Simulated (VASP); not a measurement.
# Nb3B5 (P6/mmm) in VASP: a series of runs

Nb3B5 is run at these levels: PBE; tasks: single point.

All numbers are computed with VASP 6.6.1; they aren't measurements. Logs are shortened: lines on timing, memory, paths and dates and some standing lists are left out, and cuts for length are marked.

## 1. The cell of the first run

Symmetry: P6/mmm, No. 191, hexagonal system. The conventional cell has a = 5.237 Å, b = 5.237 Å, c = 4.444 Å, α = 90.00°, β = 90.00°, γ = 120.00°. Nb (site symmetry mmm) has 4 B at 2.22 to 2.62 Å and 4 Nb at 2.62 Å within 2.9 Å. Within 2.9 Å of B (site symmetry mmm) lie 2 Nb at 2.22 Å and 6 B at 2.62 Å. B (site symmetry 6/mmm) has 2 B at 2.22 Å and 6 Nb at 2.62 Å within 2.9 Å. B (site symmetry 6/mmm) has 8 B at 2.22 to 2.62 Å within 2.9 Å.

The cell was generated, and may not be a known phase.

## 2. Single point, PBE

INCAR

```
SYSTEM = Nb3B5
ALGO     = Normal         ! electronic algorithm
EDIFF    = 1E-6           ! SCF threshold, eV
ENCUT    = 500            ! plane-wave cutoff, eV
GGA      = PE             ! functional
GGA_COMPAT= .False.      
ISIF     = 2              ! what is computed and relaxed
ISMEAR   = 0              ! smearing method
LASPH    = .True.         ! aspherical terms in the spheres
LCHARG   = .False.        ! write CHGCAR
LREAL    = .False.        ! projectors in reciprocal space
LWAVE    = .False.        ! write WAVECAR
NBANDS   = 37             ! bands
NELM     = 120            ! most SCF steps
PREC     = Accurate       ! precision mode
SIGMA    = 0.2            ! smearing width, eV
```

KPOINTS

```
k-points
0
Gamma
  4 4 3
  0 0 0
```

POSCAR

```
Nb3B5
1.0
    5.2370997729     -0.0000000035      0.0000000000
   -2.6185498834      4.5354614473      0.0000000000
    0.0000000000      0.0000000000      4.4435154290
Nb B
3 5
Direct
    0.5000000000      0.0000000000      0.0000000000
    0.0000000000      0.5000000000      0.0000000000
    0.5000000000      0.5000000000      0.0000000000
    0.5000000000      0.0000000000      0.5000000000
    0.0000000000      0.5000000000      0.5000000000
    0.5000000000      0.5000000000      0.5000000000
    0.0000000000      0.0000000000      0.0000000000
    0.0000000000      0.0000000000      0.5000000000
```

Potentials or basis: VASP PAW PBE potentials, release 64 (Nb_sv, B).

Run with:

```bash
> cat potpaw_PBE.64/Nb_sv/POTCAR potpaw_PBE.64/B/POTCAR > POTCAR
> mpirun -np 1 vasp_std > vasp.out
```

OUTCAR:

```text
SYSTEM = Nb3B5
   EDIFF = 1E-6
   ENCUT = 500
   GGA = PE
   ISIF = 2
   ISMEAR = 0
   LASPH = .True.
   LREAL = .False.
   NELM = 120
   PREC = Accurate

 ion  position               nearest neighbor table
   1  0.500  0.000  0.000-   4 2.22   4 2.22   3 2.62   3 2.62   2 2.62   2 2.62
   2  0.000  0.500  0.000-   5 2.22   5 2.22   3 2.62   3 2.62   1 2.62   1 2.62
   3  0.500  0.500  0.000-   6 2.22   6 2.22   2 2.62   2 2.62   1 2.62   1 2.62
   4  0.500  0.000  0.500-   1 2.22   1 2.22
   5  0.000  0.500  0.500-   2 2.22   2 2.22
   6  0.500  0.500  0.500-   3 2.22   3 2.22
   7  0.000  0.000  0.000-
   8  0.000  0.000  0.500-

  LATTYP: Found a hexagonal cell.
 ALAT       =     5.2370997729
 C/A-ratio  =     0.8484687368

  Lattice vectors:

 A1 = (   5.2370997729,  -0.0000000035,   0.0000000000)
 A2 = (  -2.6185498834,   4.5354614473,   0.0000000000)
 A3 = (   0.0000000000,   0.0000000000,   4.4435154290)

Analysis of symmetry for initial positions (statically):
=====================================================================
 Subroutine PRICEL returns:
 Original cell was already a primitive cell.

 Routine SETGRP: Setting up the symmetry group for a
 hexagonal supercell.

 Subroutine GETGRP returns: Found 24 space group operations
 (whereof 24 operations were pure point group operations)
 out of a pool of 24 trial point group operations.

The static configuration has the point symmetry D_6h.

Analysis of symmetry for dynamics (positions and initial velocities):
=====================================================================
 Subroutine PRICEL returns:
 Original cell was already a primitive cell.

 Routine SETGRP: Setting up the symmetry group for a
 hexagonal supercell.

 Subroutine GETGRP returns: Found 24 space group operations
 (whereof 24 operations were pure point group operations)
 out of a pool of 24 trial point group operations.

The dynamic configuration has the point symmetry D_6h.

 Subroutine INISYM returns: Found 24 space group operations
 (whereof 24 operations are pure point group operations),
 and found     1 'primitive' translations

----------------------------------------------------------------------------------------

                                     Primitive cell

  volume of cell :     105.5453

  direct lattice vectors                    reciprocal lattice vectors
     5.237099773 -0.000000003  0.000000000     0.190945379  0.110242366  0.000000000
    -2.618549883  4.535461447  0.000000000     0.000000000  0.220484732  0.000000000
     0.000000000  0.000000000  4.443515429     0.000000000  0.000000000  0.225047041

  length of vectors
     5.237099773  5.237099773  4.443515429     0.220484732  0.220484732  0.225047041

  position of ions in fractional coordinates (direct lattice)
     0.500000000  0.000000000  0.000000000
     0.000000000  0.500000000  0.000000000
     0.500000000  0.500000000  0.000000000
     0.500000000  0.000000000  0.500000000
     0.000000000  0.500000000  0.500000000
     0.500000000  0.500000000  0.500000000
     0.000000000  0.000000000  0.000000000
     0.000000000  0.000000000  0.500000000

  ion indices of the primitive-cell ions
   primitive index   ion index
                 1           1
                 2           2
                 3           3
                 4           4
                 5           5
                 6           6
                 7           7
                 8           8

----------------------------------------------------------------------------------------

 KPOINTS: k-points

Automatic generation of k-mesh.
 Grid dimensions read from file:
 generate k-points for:    4    4    3

 Generating k-lattice:

  Cartesian coordinates                     Fractional coordinates (reciprocal lattice)
     0.047736345  0.027560591  0.000000000     0.250000000  0.000000000  0.000000000
     0.000000000  0.055121183  0.000000000     0.000000000  0.250000000  0.000000000
     0.000000000  0.000000000  0.075015680     0.000000000  0.000000000  0.333333333

  Length of vectors
     0.055121183  0.055121183  0.075015680

  Shift w.r.t. Gamma in fractional coordinates (k-lattice)
     0.000000000  0.000000000  0.000000000

 Subroutine IBZKPT returns following result:
 ===========================================

 Found      8 irreducible k-points:

 Following reciprocal coordinates:
            Coordinates               Weight
  0.000000  0.000000  0.000000      1.000000
  0.250000 -0.000000  0.000000      6.000000
  0.500000 -0.000000  0.000000      3.000000
  0.250000  0.250000  0.000000      6.000000
  0.000000  0.000000  0.333333      2.000000
  0.250000 -0.000000  0.333333     12.000000
  0.500000 -0.000000  0.333333      6.000000
  0.250000  0.250000  0.333333     12.000000
   k-points           NKPTS =      8   k-points in BZ     NKDIM =      8   number of bands    NBANDS=     37
   number of dos      NEDOS =    301   number of ions     NIONS =      8
   total plane-waves  NPLWV =  51200
   dimension x,y,z NGX =    40 NGY =   40 NGZ =   32
   dimension x,y,z NGXF=    80 NGYF=   80 NGZF=   64
   ions per type =               3   5
   NGX,Y,Z   is equivalent  to a cutoff of  12.70, 12.70, 11.97 a.u.
   NGXF,Y,Z  is equivalent  to a cutoff of  25.40, 25.40, 23.94 a.u.
 SYSTEM =  Nb3B5
   PREC   = accura    normal or accurate (medium, high low for compatibility)
   ISTART =      0    job   : 0-new  1-cont  2-samecut
   ICHARG =      2    charge: 1-file 2-atom 10-const
   ISPIN  =      1    spin polarized calculation?
   LNONCOLLINEAR =      F non collinear calculations
   LSORBIT =      F    spin-orbit coupling
   LASPH  =      T    aspherical Exc in radial PAW
   ENCUT  =  500.0 eV  36.75 Ry    6.06 a.u.   9.55  9.55  8.10*2*pi/ulx,y,z
   NELM   =    120;   NELMIN=  2; NELMDL= -5     # of ELM steps
   EDIFF  = 0.1E-05   stopping-criterion for ELM
   LREAL  =      F    real-space projection
   EDIFFG = 0.1E-04   stopping-criterion for IOM
   NSW    =      0    number of steps for IOM
   IBRION =     -1    ionic relax: 0-MD 1-quasi-New 2-CG
   NFREE  =      0    steps in history (QN), initial steepest desc. (CG)
   ISIF   =      2    stress and relaxation
   ISYM   =      2    0-nonsym 1-usesym 2-fastsym
   POTIM  = 0.5000    time-step for ionic-motion
   TEBEG  =    0.0;   TEEND  =   0.0 temperature during run
   PSTRESS=    0.0 pullay stress
   NELECT =      54.0000    total number of electrons
   NUPDOWN=      -1.0000    fix difference up-down
   EMIN   =  10.00;   EMAX   =-10.00  energy-range for DOS
   EFERMI =   0.00;   METHOD = LEGACY
   ISMEAR =     0;   SIGMA  =   0.20  broadening in eV -4-tet -1-fermi 0-gaus
   EFERMI_NEDOS =   21; number of points for ismear=-14 and -15
   IALGO  =     38    algorithm
   IMIX   =      4    mixing-type and parameters
     AMIX     =   0.40;   BMIX     =  1.00
     AMIX_MAG =   1.60;   BMIX_MAG =  1.00
  volume/ion in A,a.u.               =      13.19        89.03
  Fermi-wavevector in a.u.,A,eV,Ry     =   1.309362  2.474335 23.326222  1.714429
  Thomas-Fermi vector in A             =   2.439966
   LORBIT       =      0    0 simple, 1 ext, 2 COOP (PROOUT), +10 PAW based schemes
   GGA     = PE    functional components
   LHFCALC =     F    Hartree Fock is set to
   AEXX    =    0.0000 exact exchange contribution
   IVDW    =     0    specifies the selected vdW correction
   LEPSILON=     F    determine dielectric tensor
   LRPA    =     F    only Hartree local field effects (RPA)
 non-spin polarized calculation
 Gauss-broadening in eV      SIGMA  =   0.20
  energy-cutoff  :      500.00
  volume of cell :      105.55
 maximum number of plane-waves:      2693
 NGX is ok and might be reduce to    40

 number of electron      54.0000001 magnetization

 Free energy of the ion-electron system (eV)
  ---------------------------------------------------
  ext. energy  EPLUGINS =         0.00000000
  ---------------------------------------------------
  free energy    TOTEN  =       -51.63877592 eV

  energy without entropy =      -51.52970669  energy(sigma->0) =      -51.58424131

 E-fermi :   7.6656     XC(G=0): -11.5295

 val. band max:        7.6584731071   @ k =   0.2500   0.2500   0.0000
 cond. band min:       7.6889807596   @ k =   0.2500   0.2500   0.3333
 fundamental gap:      0.0305076525
 Fermi energy:         7.6655812060

 k-point     1 :       0.0000    0.0000    0.0000
  band No.  band energies     occupation
      1     -47.0462      2.00000
      2     -46.6350      2.00000
      3     -46.6350      2.00000
      4     -24.4954      2.00000
      5     -23.5416      2.00000
      6     -23.5416      2.00000
[... 29 lines left out ...]
     36      11.5066      0.00000
     37      11.6056      0.00000

 k-point     2 :       0.2500   -0.0000    0.0000
  band No.  band energies     occupation
      1     -46.9958      2.00000
      2     -46.6896      2.00000
      3     -46.6354      2.00000
      4     -24.2536      2.00000
      5     -23.4930      2.00000
      6     -23.3566      2.00000
[... 29 lines left out ...]
     36      11.2231      0.00000
     37      11.4770      0.00000

 k-point     3 :       0.5000   -0.0000    0.0000
  band No.  band energies     occupation
      1     -46.9129      2.00000
      2     -46.7766      2.00000
      3     -46.6358      2.00000
      4     -23.9684      2.00000
      5     -23.1024      2.00000
      6     -23.0866      2.00000
[... 29 lines left out ...]
     36      10.2751      0.00000
     37      10.5626      0.00000
[... 121 lines left out ...]
 k-point     7 :       0.5000   -0.0000    0.3333
  band No.  band energies     occupation
      1     -46.9129      2.00000
      2     -46.7767      2.00000
      3     -46.6359      2.00000
      4     -23.9668      2.00000
      5     -23.1013      2.00000
      6     -23.0853      2.00000
[... 29 lines left out ...]
     36      10.6988      0.00000
     37      10.7901      0.00000

 k-point     8 :       0.2500    0.2500    0.3333
  band No.  band energies     occupation
      1     -46.9131      2.00000
      2     -46.7764      2.00000
      3     -46.6361      2.00000
      4     -23.8782      2.00000
      5     -23.4548      2.00000
      6     -23.0471      2.00000
[... 29 lines left out ...]
     36      10.7778      0.00000
     37      11.2929      0.00000

------------------------ aborting loop because EDIFF is reached ----------------------------------------

  FORCE on cell =-STRESS in cart. coord.  units (eV):
  Direction    XX          YY          ZZ          XY          YZ          ZX
  --------------------------------------------------------------------------------------
  -------------------------------------------------------------------------------------
  Total        0.0922647      0.0922647     -0.2401677      0.0000000      0.0000000      0.0000000
  in kB        1.4005779      1.4005779     -3.6457434      0.0000000      0.0000000      0.0000000
  external PRESSURE =      -0.2815292 kB  Pullay stress =       0.0000000 kB

 VOLUME and BASIS-vectors are now :
 -----------------------------------------------------------------------------
  energy-cutoff  :      500.00
  volume of cell :      105.55
      direct lattice vectors                 reciprocal lattice vectors
     5.237099773 -0.000000003  0.000000000     0.190945379  0.110242366  0.000000000
    -2.618549883  4.535461447  0.000000000     0.000000000  0.220484732  0.000000000
     0.000000000  0.000000000  4.443515429     0.000000000  0.000000000  0.225047041

 POSITION                                       TOTAL-FORCE (eV/Angst)
 -----------------------------------------------------------------------------------
      2.61855     -0.00000      0.00000         0.000000      0.000000      0.000000
     -1.30927      2.26773      0.00000         0.000000      0.000000      0.000000
      1.30927      2.26773      0.00000         0.000000      0.000000      0.000000
      2.61855     -0.00000      2.22176         0.000000      0.000000      0.000000
     -1.30927      2.26773      2.22176         0.000000      0.000000      0.000000
      1.30927      2.26773      2.22176        -0.000000      0.000000      0.000000
      0.00000      0.00000      0.00000         0.000000      0.000000      0.000000
      0.00000      0.00000      2.22176         0.000000      0.000000      0.000000
 -----------------------------------------------------------------------------------
    total drift:                               -0.000000      0.000000     -0.000000

  FREE ENERGIE OF THE ION-ELECTRON SYSTEM (eV)
  ---------------------------------------------------
  free  energy   TOTEN  =       -51.6387759211 eV

  energy  without entropy=      -51.5297066949  energy(sigma->0) =      -51.58424131
```

Wall time 49 s (1 thread of Intel Xeon 8481C, shared host); peak memory 0.21 GiB.

Results:

```yaml
Free_energy: -51.6388 eV
Pressure: 0.0 GPa
Band_gap_on_the_k_mesh: zero (bands 27 and 28 overlap by 0.33 eV)
```

Levels at points of the mesh, in eV from the Fermi level:
| k point | band 24 | band 25 | band 26 | band 27 | band 28 | band 29 | band 30 | band 31 |
| --- | --- | --- | --- | --- | --- | --- | --- | --- |
| (0.00, 0.00, 0.00) | -2.38 | -2.14 | -1.03 | -1.03 | 0.30 | 1.38 | 1.38 | 2.31 |
| (0.50, 0.00, 0.00) | -0.71 | -0.54 | -0.06 | -0.02 | 0.85 | 1.19 | 1.21 | 1.26 |

Caveat: the k points lie up to 0.47 Å⁻¹ apart.

## 3. Single point, PBE

This run uses another cell than the first one, of 13.03 Å³/atom.

INCAR

```
SYSTEM = Nb3B5
  PREC = Accurate
  ENCUT = 500
  EDIFF = 1E-6
  ISMEAR = 0
  SIGMA = 0.2
  LREAL = .FALSE.
  LASPH = .TRUE.
  NELM = 120
  ALGO = Normal
  ISIF = 2
  LWAVE = .FALSE.
  LCHARG = .FALSE.
  GGA = PE
  NBANDS = 37
  GGA_COMPAT = .FALSE.
```

KPOINTS

```
Automatic mesh
0
G
  4 4 3
  0 0 0
```

POSCAR

```
Nb3B5
1.0
    5.2402871528      0.0000000000      0.0000000000
   -2.6201435764      4.5382217974      0.0000000000
    0.0000000000      0.0000000000      4.3847516184
Nb B
3 5
Direct
    0.5000000000      0.0000000000      0.5000000000
    0.0000000000      0.5000000000      0.5000000000
    0.5000000000      0.5000000000      0.5000000000
    0.3333333333      0.6666666667      0.9999965518
    0.6666666667      0.3333333333      0.0000034482
    0.0000000000      0.0000000000      0.1704542475
    0.0000000000      0.0000000000      0.8295457525
    0.0000000000      0.0000000000      0.5000000000
```

Potentials or basis: VASP PAW PBE potentials, release 64 (Nb_sv, B).

Run with:

```bash
> cat potpaw_PBE.64/Nb_sv/POTCAR potpaw_PBE.64/B/POTCAR > POTCAR
> mpirun -np 1 vasp_std > vasp.out
```

Wall time 34 s (1 thread of Intel Xeon 8481C, shared host); peak memory 0.21 GiB.

The run converged. Its results:

```yaml
Free_energy: -58.0439 eV
Pressure: -0.4 GPa
Largest_force: 0.020 eV/Å
Band_gap_on_the_k_mesh: zero (bands 27 and 28 overlap by 0.94 eV)
```

Forces in eV/Å, atoms in the order of the input:
```
Nb   0.000  0.000  0.000
Nb   0.000  0.000  0.000
Nb   0.000  0.000  0.000
B    0.000  0.000  0.000
B    0.000  0.000  0.000
B    0.000  0.000 -0.020
B    0.000  0.000  0.020
B    0.000  0.000  0.000
```

Levels at points of the mesh, in eV from the Fermi level:
```tsv
k point	band 23	band 24	band 25	band 26	band 27	band 28	band 29	band 30	band 31	band 32
(0.00, 0.00, 0.00)	-3.16	-1.88	-1.88	-1.66	-1.66	-0.27	1.49	2.36	2.36	2.75
(0.50, 0.00, 0.00)	-1.86	-0.87	-0.54	-0.52	-0.22	0.50	0.94	0.99	1.99	2.30
```

Caveat: the k points lie up to 0.48 Å⁻¹ apart, too coarse for converged energies and pressures of a metal.

## 4. Single point, PBE

This run uses another cell than the first one, of 13.14 Å³/atom.

INCAR

```
  ALGO = Normal
  EDIFF = 1E-6
  ENCUT = 500
  GGA = PE
  GGA_COMPAT = F
  ISIF = 2
  ISMEAR = 0
  LASPH = T
  LCHARG = T
  LELF = T
  LREAL = F
  LVHAR = T
  LWAVE = F
  NBANDS = 37
  NELM = 120
  PREC = Accurate
  SIGMA = 0.2
```

KPOINTS

```
k-points
0
Gamma
  4 4 3
```

POSCAR

```
Nb3B5
1.0
    5.2043879148      0.0000000000      0.0000000000
   -2.6021939574      4.5071321454      0.0000000000
    0.0000000000      0.0000000000      4.4814104171
Nb B
3 5
Direct
    0.5000000000      0.0000000000      0.5000000000
    0.0000000000      0.5000000000      0.5000000000
    0.5000000000      0.5000000000      0.5000000000
    0.5000000000      0.0000000000      0.0000000000
    0.0000000000      0.5000000000      0.0000000000
    0.5000000000      0.5000000000      0.0000000000
    0.0000000000      0.0000000000      0.6900321387
    0.0000000000      0.0000000000      0.3099678613
```

Run with:

```bash
> cat potpaw_PBE.64/Nb_sv/POTCAR potpaw_PBE.64/B/POTCAR > POTCAR
> mpirun -np 1 vasp_std > vasp.out
```

Run time: 41 s. Hardware: 1 thread of Intel Xeon 8481C, shared host; peak memory 0.23 GiB.

The run converged. Its results:

```
Free energy            : -53.0660 eV
Pressure               : -0.1 GPa
Largest force          : 0.015 eV/Å
Band gap on the k mesh : zero (bands 27 and 28 overlap by 0.81 eV)
```

Forces on the atoms (eV/Å):
```
Nb   0.000  0.000  0.000
Nb   0.000  0.000  0.000
Nb   0.000  0.000  0.000
B    0.000  0.000  0.000
B    0.000  0.000  0.000
B    0.000  0.000  0.000
B    0.000  0.000  0.015
B    0.000  0.000 -0.015
```

Stress tensor (GPa, compression positive):
```
 0.01  0.00  0.00
 0.00  0.01  0.00
 0.00  0.00 -0.24
```

Levels at points of the mesh, in eV from the Fermi level:
| k point | band 25 | band 26 | band 27 | band 28 | band 29 | band 30 |
| --- | --- | --- | --- | --- | --- | --- |
| (0.00, 0.00, 0.00) | -1.89 | -1.89 | -1.12 | 1.19 | 1.49 | 1.49 |
| (0.50, 0.00, 0.00) | -0.64 | -0.56 | -0.09 | 1.03 | 1.05 | 1.63 |

Caveat: the k points lie up to 0.47 Å⁻¹ apart, too coarse for converged energies and pressures of a metal.

## 5. Summary

| cell | gap on the mesh (eV) | pressure (GPa) | largest force (eV/Å) |
| --- | --- | --- | --- |
| a = 5.237, b = 5.237, c = 4.444 Å, angles 90.0, 90.0, 120.0°, 8 atoms, atomic positions A | none | 0.0 | - |
| a = 5.240, b = 5.240, c = 4.385 Å, angles 90.0, 90.0, 120.0°, 8 atoms, atomic positions B | none | -0.4 | 0.02 |
| a = 5.204, b = 5.204, c = 4.481 Å, angles 90.0, 90.0, 120.0°, 8 atoms, atomic positions C | none | -0.1 | 0.02 |

Alike in all rows: task single point; level PBE; potentials or basis VASP PAW PBE potentials, release 64 (Nb_sv, B); no spin polarisation; k mesh 4 × 4 × 3; cutoff (eV) 500; smearing gaussian 0.2 eV.

Caveats: all runs use coarse meshes.

Absolute energies hang on the potentials; compare differences alone.

The gap in the log of VASP goes by the Fermi energy; the results here count the filled bands.